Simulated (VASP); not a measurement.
# MoSeO in VASP: settings compared

The runs below take MoSeO through single point, with r2SCAN, PBE.

All numbers are computed with VASP 6.6.1; they aren't measurements. Logs are shortened: lines on timing, memory, paths and dates and some standing lists are left out, and cuts for length are marked.

## (1) The cell of the first run

The cell holds a slab with vacuum, 3 atoms: a = 3.058 Å, b = 3.058 Å, c = 30.155 Å, α = 90.00°, β = 90.00°, γ = 120.00°.

## (2) Single point, r2SCAN

The input, POSCAR:

```
MoSeO
1.0
    3.0577182490      0.0000000000      0.0000000000
   -1.5288591245      2.6480616812      0.0000000000
    0.0000000000      0.0000000000     30.1549739584
Mo O Se
1 1 1
Direct
    0.3333333333      0.6666666667      0.3056664753
    0.6666666667      0.3333333333      0.3422271503
    0.6666666667      0.3333333333      0.2474810491
```

The input, INCAR.step1:

```
PREC = Accurate
ENCUT = 520
ISMEAR = 0
SIGMA = 0.01
LREAL = F
LASPH = T
NELM = 80
LDIPOL = T
IDIPOL = 3
DIPOL = 0.5 0.5 0.298
NBANDS = 20
GGA = PE
ALGO = Normal
EDIFF = 1E-4
LWAVE = T
LCHARG = F
```

The input, INCAR.step2:

```
PREC = Accurate
ENCUT = 520
EDIFF = 1E-6
ISMEAR = 0
SIGMA = 0.01
LREAL = F
LASPH = T
NELM = 80
ALGO = Normal
ISIF = 2
LWAVE = F
LCHARG = F
LDIPOL = T
IDIPOL = 3
DIPOL = 0.5 0.5 0.298
METAGGA = R2SCAN
LMIXTAU = T
NBANDS = 20
ISTART = 1
```

The input, KPOINTS:

```
regular mesh
0
Gamma
  12 12 1
```

Potentials or basis: VASP PAW PBE potentials, release 64 (Mo_sv, O, Se).

On the command line:

```
cat potpaw_PBE.64/Mo_sv/POTCAR potpaw_PBE.64/O/POTCAR potpaw_PBE.64/Se/POTCAR > POTCAR
cp INCAR.step1 INCAR
mpirun -np 1 vasp_std > vasp.out
cp INCAR.step2 INCAR
mpirun -np 1 vasp_std > vasp.out
```

OUTCAR:

```text
PREC = Accurate
   ENCUT = 520
   EDIFF = 1E-6
   ISMEAR = 0
   LREAL = F
   LASPH = T
   NELM = 80
   ISIF = 2
   METAGGA = R2SCAN
   ISTART = 1

 ion  position               nearest neighbor table
   1  0.333  0.667  0.306-   2 2.08   2 2.08   2 2.08   3 2.49   3 2.49   3 2.49
   2  0.667  0.333  0.342-   1 2.08   1 2.08   1 2.08
   3  0.667  0.333  0.247-   1 2.49   1 2.49   1 2.49

  LATTYP: Found a hexagonal cell.
 ALAT       =     3.0577182490
 C/A-ratio  =     9.8619203938

  Lattice vectors:

 A1 = (   3.0577182490,   0.0000000000,   0.0000000000)
 A2 = (  -1.5288591245,   2.6480616812,   0.0000000000)
 A3 = (   0.0000000000,   0.0000000000,  30.1549739584)

Analysis of symmetry for initial positions (statically):
=====================================================================
 Subroutine PRICEL returns:
 Original cell was already a primitive cell.

 Routine SETGRP: Setting up the symmetry group for a
 hexagonal supercell.

 Subroutine GETGRP returns: Found  6 space group operations
 (whereof  6 operations were pure point group operations)
 out of a pool of 24 trial point group operations.

The static configuration has the point symmetry C_3v.

Analysis of symmetry for dynamics (positions and initial velocities):
=====================================================================
 Subroutine PRICEL returns:
 Original cell was already a primitive cell.

 Routine SETGRP: Setting up the symmetry group for a
 hexagonal supercell.

 Subroutine GETGRP returns: Found  6 space group operations
 (whereof  6 operations were pure point group operations)
 out of a pool of 24 trial point group operations.

The dynamic configuration has the point symmetry C_3v.

 Subroutine INISYM returns: Found  6 space group operations
 (whereof  6 operations are pure point group operations),
 and found     1 'primitive' translations

----------------------------------------------------------------------------------------

                                     Primitive cell

  volume of cell :     244.1656

  direct lattice vectors                    reciprocal lattice vectors
     3.057718249  0.000000000  0.000000000     0.327041251  0.188817354  0.000000000
    -1.528859125  2.648061681  0.000000000     0.000000000  0.377634708  0.000000000
     0.000000000  0.000000000 30.154973958     0.000000000  0.000000000  0.033162025

[... 81 lines left out ...]
   EDIFFG = 0.1E-04   stopping-criterion for IOM
   NSW    =      0    number of steps for IOM
   IBRION =     -1    ionic relax: 0-MD 1-quasi-New 2-CG
   NFREE  =      0    steps in history (QN), initial steepest desc. (CG)
   ISIF   =      2    stress and relaxation
   ISYM   =      2    0-nonsym 1-usesym 2-fastsym
   POTIM  = 0.5000    time-step for ionic-motion
   TEBEG  =    0.0;   TEEND  =   0.0 temperature during run
   PSTRESS=    0.0 pullay stress
   NELECT =      26.0000    total number of electrons
   NUPDOWN=      -1.0000    fix difference up-down
   EMIN   =  10.00;   EMAX   =-10.00  energy-range for DOS
   EFERMI =   0.00;   METHOD = LEGACY
   ISMEAR =     0;   SIGMA  =   0.01  broadening in eV -4-tet -1-fermi 0-gaus
   EFERMI_NEDOS =   21; number of points for ismear=-14 and -15
   IALGO  =     38    algorithm
   IMIX   =      4    mixing-type and parameters
     AMIX     =   0.40;   BMIX     =  1.00
     AMIX_MAG =   1.60;   BMIX_MAG =  1.00
  volume/ion in A,a.u.               =      81.39       549.24
  Fermi-wavevector in a.u.,A,eV,Ry     =   0.775957  1.466347  8.192198  0.602110
  Thomas-Fermi vector in A             =   1.878334
   LORBIT       =      0    0 simple, 1 ext, 2 COOP (PROOUT), +10 PAW based schemes
   METAGGA = R2SCAN    functional components
   LHFCALC =     F    Hartree Fock is set to
   AEXX    =    0.0000 exact exchange contribution
   IVDW    =     0    specifies the selected vdW correction
   LEPSILON=     F    determine dielectric tensor
   LRPA    =     F    only Hartree local field effects (RPA)
 non-spin polarized calculation
 Gauss-broadening in eV      SIGMA  =   0.01
  energy-cutoff  :      520.00
  volume of cell :      244.17
 maximum number of plane-waves:      6605
 NGX is ok and might be reduce to    24
   NGX = 11   NGY = 11   NGZ =113

 number of electron      26.0000003 magnetization

 dipolmoment           0.000000      0.000000      0.105676 electrons x Angstroem

 Free energy of the ion-electron system (eV)
  ---------------------------------------------------
  ext. energy  EPLUGINS =         0.00000000
  ---------------------------------------------------
  free energy    TOTEN  =       -49.91277394 eV

  energy without entropy =      -49.91277394  energy(sigma->0) =      -49.91277394

 E-fermi :  -3.0680     XC(G=0):  -2.4438

 val. band max:       -3.1223504252   @ k =   0.0000   0.0000   0.0000
 cond. band min:      -2.2464060448   @ k =   0.3333   0.3333   0.0000
 fundamental gap:      0.8759443804
 Fermi energy:        -3.0679633459

 k-point     1 :       0.0000    0.0000    0.0000
  band No.  band energies     occupation
      1     -67.0664      2.00000
      2     -40.5246      2.00000
      3     -40.1324      2.00000
      4     -40.1324      2.00000
      5     -23.2448      2.00000
      6     -19.2398      2.00000
[... 426 lines left out ...]
     19       5.9543      0.00000
     20       7.8879      0.00000

------------------------ aborting loop because EDIFF is reached ----------------------------------------

 vacuum level on the upper side and lower side of the slab       (xc-potential included)         1.166        -1.153

  FORCE on cell =-STRESS in cart. coord.  units (eV):
  Direction    XX          YY          ZZ          XY          YZ          ZX
  --------------------------------------------------------------------------------------
  -------------------------------------------------------------------------------------
  Total        0.1869192      0.1869192      0.1443579      0.0000000      0.0000000      0.0000000
  in kB        1.2265354      1.2265354      0.9472541      0.0000000      0.0000000      0.0000000
  external PRESSURE =       1.1334416 kB  Pullay stress =       0.0000000 kB

 VOLUME and BASIS-vectors are now :
 -----------------------------------------------------------------------------
  energy-cutoff  :      520.00
  volume of cell :      244.17
      direct lattice vectors                 reciprocal lattice vectors
     3.057718249  0.000000000  0.000000000     0.327041251  0.188817354  0.000000000
    -1.528859125  2.648061681  0.000000000     0.000000000  0.377634708  0.000000000
     0.000000000  0.000000000 30.154973958     0.000000000  0.000000000  0.033162025

 POSITION                                       TOTAL-FORCE (eV/Angst)
 -----------------------------------------------------------------------------------
     -0.00000      1.76537      9.21736        -0.000000      0.000000     -0.010699
      1.52886      0.88269     10.31985        -0.000000     -0.000000      0.064224
      1.52886      0.88269      7.46278         0.000000     -0.000000     -0.053525
 -----------------------------------------------------------------------------------
    total drift:                                0.000000     -0.000000     -0.002011

  FREE ENERGIE OF THE ION-ELECTRON SYSTEM (eV)
  ---------------------------------------------------
  free  energy   TOTEN  =       -49.9127739361 eV

  energy  without entropy=      -49.9127739361  energy(sigma->0) =      -49.91277394

 vacuum level on the upper side and lower side of the slab         3.544         1.183
```

OUTCAR.step1:

```text
PREC = Accurate
   ENCUT = 520
   ISMEAR = 0
   LREAL = F
   LASPH = T
   NELM = 80
   GGA = PE
[... 658 lines left out ...]
      1.52886      0.88269     10.31985        -0.000000     -0.000000      0.288488
      1.52886      0.88269      7.46278         0.000000     -0.000000     -0.390314
 -----------------------------------------------------------------------------------
    total drift:                               -0.000000     -0.000000     -0.001451

  FREE ENERGIE OF THE ION-ELECTRON SYSTEM (eV)
  ---------------------------------------------------
  free  energy   TOTEN  =       -22.7702938906 eV

  energy  without entropy=      -22.7702938906  energy(sigma->0) =      -22.77029389

 vacuum level on the upper side and lower side of the slab         3.116         0.723
```

It took 4.9 min on 1 thread of Intel Xeon 6975P-C (Granite Rapids), shared host; peak memory 0.45 GiB.

Results:

| Property | Result |
| --- | --- |
| Free energy | -49.9128 eV |
| Largest force | 0.064 eV/Å |
| Band gap on the k mesh | 0.88 eV (least direct gap 2.10 eV) |

Forces on the atoms (eV/Å):
```
Mo   0.000  0.000 -0.011
O    0.000  0.000  0.064
Se   0.000  0.000 -0.054
```

Caveat: the PAW data sets were made with another functional, which shifts forces and pressure a little.

## (3) Single point, PBE (uniaxial x strain -4.0%)

The input, INCAR:

```
SYSTEM = MoSeO
  ALGO = Normal
  DIPOL = 0.5 0.5 0.298
  EDIFF = 1E-6
  ENCUT = 520
  GGA = PE
  IDIPOL = 3
  ISIF = 2
  ISMEAR = -1
  LASPH = .True.
  LCHARG = .True.
  LDIPOL = .True.
  LELF = .True.
  LREAL = .False.
  LVACPOTAV = .True.
  LVHAR = .True.
  LWAVE = .False.
  NBANDS = 20
  NELM = 80
  PREC = Accurate
  SIGMA = 0.02
```

The input, KPOINTS:

```
k-points
0
Gamma
  12 12 1
  0 0 0
```

The input, POSCAR:

```
MoSeO
1.0
    2.9354095190      0.0000000000      0.0000000000
   -1.4677047595      2.6480616812      0.0000000000
    0.0000000000      0.0000000000     30.1549739584
Mo O Se
1 1 1
Direct
    0.3347251994      0.6694503989      0.3056779460
    0.6651772330      0.3303544660      0.3429059043
    0.6667642342      0.3335284684      0.2467908244
```

Potentials or basis: VASP PAW PBE potentials, release 64 (Mo_sv, O, Se).

On the command line:

```
cat potpaw_PBE.64/Mo_sv/POTCAR potpaw_PBE.64/O/POTCAR potpaw_PBE.64/Se/POTCAR > POTCAR
mpirun -np 1 vasp_std > vasp.out
```

Wall time 2.1 min (1 thread of Intel Xeon 6975P-C (Granite Rapids), shared host); peak memory 0.49 GiB.

Results (log left out):

```
Free energy            : -22.6791 eV
Largest force          : 0.407 eV/Å
Band gap on the k mesh : 1.11 eV (least direct gap 2.12 eV)
```

Forces on the atoms (eV/Å):
```
Mo   0.000  0.037  0.085
O    0.000 -0.018  0.322
Se   0.000 -0.019 -0.407
```

Levels at points of the mesh, in eV from the valence-band top:
| k point | band 9 | band 10 | band 11 | band 12 | band 13 | band 14 | band 15 | band 16 | band 17 | band 18 |
| --- | --- | --- | --- | --- | --- | --- | --- | --- | --- | --- |
| (0.00, 0.00, 0.00) | -4.83 | -3.87 | -1.70 | -1.27 | 0.00 | 2.12 | 2.41 | 3.10 | 3.54 | 3.56 |
| (0.50, 0.00, 0.00) | -4.94 | -4.77 | -2.90 | -1.71 | -0.99 | 1.57 | 2.25 | 3.20 | 3.98 | 6.48 |
| (0.00, 0.50, 0.00) | -4.75 | -4.63 | -3.13 | -1.21 | -1.17 | 1.57 | 2.26 | 3.15 | 4.18 | 6.31 |

Caveat: the cell differs from its parent crystal (uniaxial x strain -4.0%).
